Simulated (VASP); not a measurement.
WS2: single point with LDA

Crystal: WS2.

```
CELL_PARAMETERS angstrom
3.18936 0.00000 0.00000
-1.59468 2.76207 0.00000
0.00000 0.00000 12.05984
ATOMIC_POSITIONS crystal
W 0.33333 0.66667 0.25000
W 0.66667 0.33333 0.75000
S 0.33333 0.66667 0.62233
S 0.66667 0.33333 0.12233
S 0.33333 0.66667 0.87767
S 0.66667 0.33333 0.37767
```

This cell differs from its parent crystal: film at in-plane strain +0.02.

- Program: VASP 6.6.1
- Task: single point
- Functional: LDA
- Potentials or basis: VASP PAW LDA potentials, release 64 (W_sv, S)
- Cutoff: 500 eV
- k mesh: 6 × 6 × 2
- Occupations: gaussian, width 0.01 eV
- Spin: no spin polarisation
- Dipole correction: no
- Further INCAR settings: ALGO = Normal; EDIFF = 1e-06; NBANDS = 35

* Pressure: -3.6 GPa
* Largest force: 0.045 eV/Å
* Band gap on the k mesh: 0.81 eV (least direct gap 1.62 eV)

Forces on the atoms (eV/Å):
```
W    0.000  0.000  0.000
W    0.000  0.000  0.000
S    0.000  0.000 -0.045
S    0.000  0.000 -0.045
S    0.000  0.000  0.045
S    0.000  0.000  0.045
```

Stress tensor (GPa, compression positive):
```
-5.53  0.00  0.00
 0.00 -5.53  0.00
 0.00  0.00  0.36
```

Levels at points of the mesh, in eV from the valence-band top:
```tsv
k point	band 24	band 25	band 26	band 27	band 28	band 29
(0.00, 0.00, 0.00)	-1.37	-1.25	0.00	2.01	2.01	2.01
(0.50, 0.00, 0.00)	-2.07	-1.90	-1.65	1.88	1.94	2.27
(0.00, 0.00, 0.50)	-2.60	-0.29	-0.29	2.00	2.00	2.00
(0.50, 0.00, 0.50)	-2.19	-1.76	-1.76	1.90	1.90	2.41
```

Run time: 29 s on 1 thread of Intel Xeon 8481C (shared host), peak memory 0.2 GiB.

Caveat: the cell differs from its parent crystal (film at in-plane strain +0.02); the stress differs along the axes, from -6 to 0 GPa; spin-orbit coupling is left out, which moves the levels of the heavy elements. A k mesh can miss the band edges.
